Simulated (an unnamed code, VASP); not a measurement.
**Two plane-wave programs on Mo6CO**

INCAR

```
SYSTEM = Mo6CO
  ALGO = Normal
  DIPOL = 0.5 0.5 0.334
  EDIFF = 1E-6
  ENCUT = 520
  GGA = PE
  IDIPOL = 3
  ISIF = 2
  ISMEAR = 0
  LASPH = .TRUE.
  LCHARG = .FALSE.
  LDIPOL = .TRUE.
  LREAL = .FALSE.
  LWAVE = .FALSE.
  NBANDS = 57
  NELM = 100
  PREC = Accurate
  SIGMA = 0.1
```

KPOINTS

```
k-points
0
G
  6 6 1
  0 0 0
```

File POSCAR:

```
Mo6CO
1.0
    4.4695355114      0.0000000000      0.0000000000
   -2.2347677557      3.8707312960      0.0000000000
    0.0000000000      0.0000000000     22.2594351375
Mo C O
6 1 1
Direct
    0.6666666667      0.3333333333      0.1796990793
    0.3333333333      0.6666666667      0.2206857490
    0.0000000000      0.0000000000      0.2616724188
    0.6666666667      0.3333333333      0.2990140341
    0.3333333333      0.6666666667      0.3355214634
    0.0000000000      0.0000000000      0.3710532224
    0.1666666667      0.3333333333      0.4752786884
    0.1666666667      0.3333333333      0.5273914214
```

Input for the unnamed code:

```yaml
crystal:
  lattice:
    - [4.4695355114, 0.0, 0.0]
    - [-2.2347677557, 3.870731296, 0.0]
    - [0.0, 0.0, 22.2594351375]
  atoms:
    - { symbol: Mo, position: [0.6666666667, 0.3333333333, 0.1796990793] }
    - { symbol: Mo, position: [0.3333333333, 0.6666666667, 0.220685749] }
    - { symbol: Mo, position: [0.0, 0.0, 0.2616724188] }
    - { symbol: Mo, position: [0.6666666667, 0.3333333333, 0.2990140341] }
    - { symbol: Mo, position: [0.3333333333, 0.6666666667, 0.3355214634] }
    - { symbol: Mo, position: [0.0, 0.0, 0.3710532224] }
    - { symbol: C, position: [0.1666666667, 0.3333333333, 0.4752786884] }
    - { symbol: O, position: [0.1666666667, 0.3333333333, 0.5273914214] }
basis:
  ecutwfc: 420
kpoints:
  mp_grid: { grid: [6, 6, 1] }
hamiltonian:
  xc: pbe
scf:
  occupations: { method: gaussian, width: 0.1 }
output:
  forces: true
  eigenvalues: true
efield:
  axis: 3
  dipole_correction: true
  ramp_width: 0.04
```

Alike in both runs: task single point; functional PBE; k mesh 6 × 6 × 1; occupations gaussian, width 0.1 eV; no spin polarisation.

```csv
,VASP,unnamed code
version,VASP 6.6.1,unnamed code
potentials or method,"VASP PAW PBE potentials, release 64 (Mo_sv, C, O)","scalar-relativistic, plane waves, PAW"
plane-wave cutoff (eV),520,420
valence electrons in the cell,94,94
```

```csv
,VASP,unnamed code,unnamed code less VASP
gap on the k mesh at the Fermi level (eV),none,none,-
rms of the force components (eV/Å),0.665,0.713,+0.0477
```

Atom by atom the forces differ by 0.229 eV/Å (rms over components). A gap of «none» marks a metal or a gap that the smearing closes. The functional is the same, so the differences come from potentials, cutoffs and numerics.

Noted on VASP's run: the standard files for N, O and F lose accuracy on very short bonds.

Cost of the runs:

- unnamed code: 4 s of wall time on 2 threads of an AMD EPYC 9R45 (Zen 5), started by `dft run input.yaml --threads 2 --pin off --max-ram 6144MiB --backend cpu --events-out ev --progress --plain --runs-dir out`.

Each run was timed once on a shared host, so it is rough. A time includes anything else that the run computed. The unnamed code was a development build.
